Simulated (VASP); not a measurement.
# Li8SF6 (a cell with a defect) in VASP: further runs, part 2 of 2

VASP 6.6.1. Earlier steps stand in the parts before.

## (4) Single point, PBEsol, collinear spin

Input file INCAR:

```
PREC = Accurate
ENCUT = 520
EDIFF = 1E-7
ISMEAR = -1
SIGMA = 0.05
LREAL = Auto
LASPH = True
NELM = 150
ALGO = Normal
ISIF = 2
LWAVE = False
LCHARG = False
ISPIN = 2
MAGMOM = 0 0 0 0 0 0 0.286 0.286 0.286 0.286 0.286 0.286 0 0 0.286
LORBIT = 11
GGA = PS
NELECT = 70.0
NBANDS = 53
```

Input file KPOINTS:

```
Automatic mesh
0
Gamma
  2 2 2
  0.5 0.5 0.5
```

Input file POSCAR:

```
Li8SF6
1.0
    8.0151850000      0.0000000000      0.0000000000
    0.0000000000      4.0075920000      0.0000000000
    0.0000000000      0.0000000000      4.0075920000
F S Li
6 1 8
Direct
    0.7550380000      0.0051090000      0.9865320000
    0.9888220000      0.5232740000      0.0166990000
    0.9964060000      0.0034850000      0.4992910000
    0.4949220000      0.0036840000      0.5200530000
    0.2567080000      0.5065600000      0.4868690000
    0.7509590000      0.4985540000      0.4824780000
    0.5042800000      0.4854280000      0.0129470000
    0.0086770000      0.9947460000      0.9970960000
    0.5026720000      0.0030910000      0.0022620000
    0.2502610000      0.5018980000      0.9982380000
    0.7566610000      0.5057750000      0.9952400000
    0.2415460000      0.9745200000      0.5089580000
    0.7512230000      0.9827270000      0.5301350000
    0.0123190000      0.4970250000      0.4586790000
    0.5005030000      0.4987600000      0.4949380000
```

Potentials or basis: VASP PAW PBE potentials, release 64 (F, S, Li_sv).

Launch:

```bash
$ cat potpaw_PBE.64/F/POTCAR potpaw_PBE.64/S/POTCAR potpaw_PBE.64/Li_sv/POTCAR > POTCAR
$ mpirun -np 1 vasp_std > vasp.out
```

OUTCAR:

```text
PREC = Accurate
   ENCUT = 520
   EDIFF = 1E-7
   ISMEAR = -1
   LREAL = Auto
   LASPH = True
   NELM = 150
   ISIF = 2
   ISPIN = 2
   LORBIT = 11
   GGA = PS
   NELECT = 70.0

 ion  position               nearest neighbor table
   1  0.755  0.005  0.987-  13 1.83  11 2.00  11 2.01   9 2.02   8 2.03  13 2.18
   2  0.989  0.523  0.017-  14 1.78  11 1.86   8 1.90  10 2.10   8 2.13  14 2.25
   3  0.996  0.003  0.499-  12 1.97  13 1.97  14 1.99   8 2.00   8 2.02  14 2.04
   4  0.495  0.004  0.520-   9 1.93  15 1.99  15 2.03  12 2.03  13 2.06   9 2.08
   5  0.257  0.507  0.487-  12 1.88  15 1.95  10 1.96  14 1.96  10 2.05  12 2.14
   6  0.751  0.499  0.482-  13 1.95  11 1.95  15 2.01  11 2.06  13 2.08  14 2.10
   7  0.504  0.485  0.013-  15 1.93   9 1.93  11 2.03  10 2.04   9 2.08  15 2.08
   8  0.009  0.995  0.997-   2 1.90   3 2.00   3 2.02   1 2.03   2 2.13
   9  0.503  0.003  0.002-   4 1.93   7 1.93   1 2.02   7 2.08   4 2.08
  10  0.250  0.502  0.998-   5 1.96   7 2.04   5 2.05   2 2.10
  11  0.757  0.506  0.995-   2 1.86   6 1.95   1 2.00   1 2.01   7 2.03   6 2.06
  12  0.242  0.975  0.509-   5 1.88   3 1.97   4 2.03   5 2.14
  13  0.751  0.983  0.530-   1 1.83   6 1.95   3 1.97   4 2.06   6 2.08   1 2.18
  14  0.012  0.497  0.459-   2 1.78   5 1.96   3 1.99   3 2.04   6 2.10   2 2.25
  15  0.501  0.499  0.495-   7 1.93   5 1.95   4 1.99   6 2.01   4 2.03   7 2.08

  LATTYP: Found a simple tetragonal cell.
 ALAT       =     4.0075920000
 C/A-ratio  =     2.0000002495

  Lattice vectors:

 A1 = (   0.0000000000,   4.0075920000,   0.0000000000)
 A2 = (   0.0000000000,   0.0000000000,   4.0075920000)
 A3 = (   8.0151850000,   0.0000000000,   0.0000000000)

Analysis of symmetry for initial positions (statically):
=====================================================================
 Subroutine PRICEL returns:
 Original cell was already a primitive cell.

 Routine SETGRP: Setting up the symmetry group for a
 simple tetragonal supercell.

 Subroutine GETGRP returns: Found  1 space group operations
 (whereof  1 operations were pure point group operations)
 out of a pool of 16 trial point group operations.

The static configuration has the point symmetry C_1 .

Analysis of symmetry for dynamics (positions and initial velocities):
=====================================================================
 Subroutine PRICEL returns:
 Original cell was already a primitive cell.

 Routine SETGRP: Setting up the symmetry group for a
 simple tetragonal supercell.

 Subroutine GETGRP returns: Found  1 space group operations
 (whereof  1 operations were pure point group operations)
 out of a pool of 16 trial point group operations.

The dynamic configuration has the point symmetry C_1 .

Analysis of structural, dynamic, and magnetic symmetry:
=====================================================================
 Subroutine PRICEL returns:
 Original cell was already a primitive cell.

 Routine SETGRP: Setting up the symmetry group for a
 simple tetragonal supercell.

 Subroutine GETGRP returns: Found  1 space group operations
 (whereof  1 operations were pure point group operations)
 out of a pool of 16 trial point group operations.

The overall configuration has the point symmetry C_1 .

 Subroutine INISYM returns: Found  1 space group operations
 (whereof  1 operations are pure point group operations),
[... 134 lines left out ...]
  volume of cell :      128.73
 maximum number of plane-waves:      3467
 NGX is ok and might be reduce to    60
   NGX = 29   NGY = 15   NGZ = 15

 number of electron      69.9999977 magnetization       1.9985752

 Free energy of the ion-electron system (eV)
  ---------------------------------------------------
  ext. energy  EPLUGINS =         0.00000000
  ---------------------------------------------------
  free energy    TOTEN  =       -69.45226546 eV

  energy without entropy =      -69.44815039  energy(sigma->0) =      -69.45020792

 E-fermi :   0.7058     XC(G=0):  -9.8695

 val. band max:        0.4694355773   @ k =   0.2500   0.2500   0.2500
 cond. band min:       0.9489358030   @ k =   0.2500   0.2500  -0.2500
 fundamental gap:      0.4795002257
 Fermi energy:         0.7058080037

 spin component 1

 k-point     1 :       0.2500    0.2500    0.2500
  band No.  band energies     occupation
      1     -41.9826      1.00000
      2     -41.3912      1.00000
      3     -40.9205      1.00000
      4     -40.8886      1.00000
      5     -39.8047      1.00000
      6     -39.5480      1.00000
[... 189 lines left out ...]
     46      13.6721      0.00000
     47      14.4636      0.00000
 Fermi energy:         0.7058080037

 spin component 2

 k-point     1 :       0.2500    0.2500    0.2500
  band No.  band energies     occupation
      1     -41.9469      1.00000
      2     -41.3930      1.00000
      3     -40.9135      1.00000
      4     -40.8491      1.00000
      5     -39.8049      1.00000
      6     -39.5303      1.00000
[... 189 lines left out ...]
     46      13.9453      0.00000
     47      14.5803      0.00000
 [bands above 47 left out]

------------------------ aborting loop because EDIFF is reached ----------------------------------------

  FORCE on cell =-STRESS in cart. coord.  units (eV):
  Direction    XX          YY          ZZ          XY          YZ          ZX
  --------------------------------------------------------------------------------------
  -------------------------------------------------------------------------------------
  Total       -5.9399597     -2.9192434     -2.1883862      0.3898487      0.1008500     -0.0830006
  in kB      -73.9287780    -36.3329227    -27.2366687      4.8520591      1.2551801     -1.0330255
  external PRESSURE =     -45.8327898 kB  Pullay stress =       0.0000000 kB

 VOLUME and BASIS-vectors are now :
 -----------------------------------------------------------------------------
  energy-cutoff  :      520.00
  volume of cell :      128.73
      direct lattice vectors                 reciprocal lattice vectors
     8.015185000  0.000000000  0.000000000     0.124763184  0.000000000  0.000000000
     0.000000000  4.007592000  0.000000000     0.000000000  0.249526399  0.000000000
     0.000000000  0.000000000  4.007592000     0.000000000  0.000000000  0.249526399

 POSITION                                       TOTAL-FORCE (eV/Angst)
 -----------------------------------------------------------------------------------
      6.05177      0.02047      3.95362        -0.798588      0.100899      0.432763
      7.92559      2.09707      0.06692         1.555771     -0.310127     -0.790099
      7.98638      0.01397      2.00095         1.334401      0.021392      0.051852
      3.96689      0.01476      2.08416        -0.656234     -0.153112     -0.229679
      2.05756      2.03009      1.95117        -0.004784     -0.181647      0.150451
      6.01908      1.99800      1.93357        -0.917299     -0.050989      0.226553
      4.04190      1.94540      0.05189        -0.125314      1.124959     -1.108378
      0.06955      3.98654      3.99595        -1.580487      0.221469      0.009412
      4.02901      0.01239      0.00907         1.208399     -1.477017      0.029319
      2.00589      2.01140      4.00053        -2.707237     -0.039817     -0.130432
      6.06478      2.02694      3.98852         2.951410      0.026015     -0.091497
      1.93604      3.90548      2.03970        -0.134496      0.368420     -0.124216
      6.02119      3.93837      2.12456         0.474595      0.253416     -0.620241
      0.09874      1.99187      1.83820        -0.863629     -0.021356      0.754786
      4.01162      1.99883      1.98351         0.263492      0.117495      1.439405
 -----------------------------------------------------------------------------------
    total drift:                                0.007301      0.013998     -0.003618

  FREE ENERGIE OF THE ION-ELECTRON SYSTEM (eV)
  ---------------------------------------------------
  free  energy   TOTEN  =       -69.4522654599 eV

  energy  without entropy=      -69.4481503900  energy(sigma->0) =      -69.45020792

 total charge

# of ion       s       p       d       tot
------------------------------------------
    1        1.733   4.309   0.000   6.042
    2        1.727   4.358   0.000   6.085
    3        1.726   4.351   0.000   6.077
    4        1.735   4.302   0.000   6.038
    5        1.730   4.343   0.000   6.072
    6        1.734   4.289   0.000   6.024
    7        1.382   2.363   0.000   3.744
    8        2.013   0.046   0.000   2.059
    9        2.046   0.116   0.000   2.162
   10        2.022   0.067   0.000   2.089
   11        2.027   0.074   0.000   2.101
   12        2.013   0.045   0.000   2.057
   13        2.015   0.050   0.000   2.065
   14        2.017   0.054   0.000   2.071
   15        2.041   0.107   0.000   2.148
--------------------------------------------------
tot         27.961  28.873   0.000  56.835

 magnetization (x)

# of ion       s       p       d       tot
------------------------------------------
    1        0.001   0.162   0.000   0.163
    2        0.000   0.032   0.000   0.033
    3        0.000   0.020   0.000   0.020
    4        0.001   0.158   0.000   0.159
    5        0.002   0.073   0.000   0.074
    6        0.002   0.206   0.000   0.208
    7        0.022   0.815   0.000   0.837
    8       -0.000   0.000   0.000  -0.000
    9       -0.001   0.003   0.000   0.002
   10        0.006   0.011   0.000   0.017
   11        0.002   0.006   0.000   0.008
   12       -0.000  -0.000   0.000  -0.001
   13       -0.000  -0.001   0.000  -0.001
   14       -0.000   0.000   0.000  -0.000
   15        0.004   0.020   0.000   0.025
--------------------------------------------------
tot          0.038   1.506   0.000   1.543
```

Wall time 92 s (1 thread of Intel Xeon Platinum 8375C at 2.90GHz (Ice Lake), shared host); peak memory 0.26 GiB.

Results:

```
Free energy                                           : -69.4523 eV
Largest force                                         : 2.953 eV/Å
Net moment                                            : 2.00 μB per cell
Site moments                                          : F +0.16, +0.03, +0.02, +0.07, +0.21; S +0.84; Li -0.00, +0.00, +0.02, +0.01, +0.03 μB
Valence electrons inside the program's atomic spheres : F 6.04, 6.08, 6.07, 6.02; S 3.74; Li 2.06, 2.16, 2.09, 2.10, 2.07, 2.15
```

Forces in eV/Å, atoms in the order of the input:
```
F   -0.799  0.101  0.433
F    1.556 -0.310 -0.790
F    1.334  0.021  0.052
F   -0.656 -0.153 -0.230
F   -0.005 -0.182  0.150
F   -0.917 -0.051  0.227
S   -0.125  1.125 -1.108
Li  -1.580  0.221  0.009
Li   1.208 -1.477  0.029
Li  -2.707 -0.040 -0.130
Li   2.951  0.026 -0.091
Li  -0.134  0.368 -0.124
Li   0.475  0.253 -0.620
Li  -0.864 -0.021  0.755
Li   0.263  0.117  1.439
```

Caveat: the k points lie up to 0.78 Å⁻¹ apart; the cell carries a net charge on a neutralising background, which shifts energy and pressure; the cell is charged against a uniform background, so pressure and absolute levels hang on convention; the cutoff is under 1.25 times the usual one of these potentials, so pressure, stress and relaxed cells hold a basis-set (Pulay) error; the PAW data sets were made with another functional, which shifts forces and pressure a little.

## (5) Single point, PBEsol, collinear spin

Input file INCAR:

```
PREC = Accurate ; ENCUT = 520
EDIFF = 1E-6 ; ISMEAR = -1
SIGMA = 0.05 ; LREAL = Auto
LASPH = T ; NELM = 150
ALGO = Normal ; ISIF = 2
LWAVE = F ; LCHARG = T
ISPIN = 2 ; MAGMOM = 0 0 0 0 0 0 0.31 0.31 0.31 0.31 0.31 0.31 0 0 0.31
LORBIT = 11 ; GGA = PS
LELF = T ; LVHAR = T
NBANDS = 53 ; NELECT = 70.0
```

KPOINTS is that of step 4.

POSCAR is that of step 4.

Launch:

```bash
$ cat potpaw_PBE.64/F/POTCAR potpaw_PBE.64/S/POTCAR potpaw_PBE.64/Li_sv/POTCAR > POTCAR
$ mpirun -np 1 vasp_std > vasp.out
```

Wall time 90 s (1 thread of Intel Xeon Platinum 8375C at 2.90GHz (Ice Lake), shared host); peak memory 0.26 GiB.

It converged, with:

- Free energy: -69.4523 eV
- Largest force: 2.953 eV/Å
- Net moment: 2.00 μB per cell
- Site moments: F +0.16, +0.03, +0.02, +0.07, +0.21; S +0.84; Li -0.00, +0.00, +0.02, +0.01, +0.03 μB
- Valence electrons inside the program's atomic spheres: F 6.04, 6.08, 6.07, 6.02; S 3.74; Li 2.06, 2.16, 2.09, 2.10, 2.07, 2.15

Forces in eV/Å, atoms in the order of the input:
```
F   -0.799  0.101  0.433
F    1.556 -0.310 -0.790
F    1.334  0.021  0.052
F   -0.656 -0.153 -0.230
F   -0.005 -0.182  0.150
F   -0.917 -0.051  0.227
S   -0.125  1.125 -1.108
Li  -1.581  0.221  0.009
Li   1.208 -1.477  0.029
Li  -2.707 -0.040 -0.130
Li   2.951  0.026 -0.091
Li  -0.135  0.368 -0.124
Li   0.475  0.253 -0.620
Li  -0.864 -0.021  0.755
Li   0.263  0.117  1.439
```

Levels at points of the mesh, in eV from the Fermi level:
Spin up:
| k point | band 33 | band 34 | band 35 | band 36 | band 37 | band 38 | band 39 | band 40 |
| --- | --- | --- | --- | --- | --- | --- | --- | --- |
| (0.25, 0.25, 0.25) | -0.83 | -0.62 | -0.55 | -0.37 | 5.08 | 8.35 | 9.10 | 9.66 |
Spin down:
```csv
k point,band 31,band 32,band 33,band 34,band 35,band 36,band 37,band 38
"(0.25, 0.25, 0.25)",-0.99,-0.90,-0.45,-0.24,0.24,0.54,5.21,8.56
```

Caveat: the k points lie up to 0.78 Å⁻¹ apart; the cell carries a net charge on a neutralising background, which shifts energy and pressure; the cell is charged against a uniform background, so pressure and absolute levels hang on convention; the cutoff is under 1.25 times the usual one of these potentials, so pressure, stress and relaxed cells hold a basis-set (Pulay) error; the PAW data sets were made with another functional, which shifts forces and pressure a little.
